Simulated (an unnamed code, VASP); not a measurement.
# CsCl in VASP and in the unnamed code

```
CELL_PARAMETERS angstrom
4.05311 0.00000 0.00000
0.00000 4.05311 0.00000
0.00000 0.00000 4.05311
ATOMIC_POSITIONS crystal
Cs 0.00000 0.00000 0.00000
Cl 0.50000 0.50000 0.50000
```

Change from the starting cell: volume scaled by 0.95.

Alike in both runs: task single point; functional PBE; k mesh 6 × 6 × 6; occupations fermi-dirac, width 0.03 eV; no spin polarisation.

```csv
,VASP,unnamed code
version,VASP 6.6.1,unnamed code
potentials or method,"VASP PAW PBE potentials, release 64 (Cs_sv, Cl), cutoff 500 eV","all-electron LAPW, scalar-relativistic"
```

```tsv
	VASP	unnamed code	unnamed code less VASP
gap on the k mesh at the Fermi level (eV)	5.34	5.35	+0.011
pressure (GPa)	2.2	2.1	-0.04
```

The unnamed code ran all-electron here, and VASP with PAW potentials.

Spin-orbit coupling is off throughout.
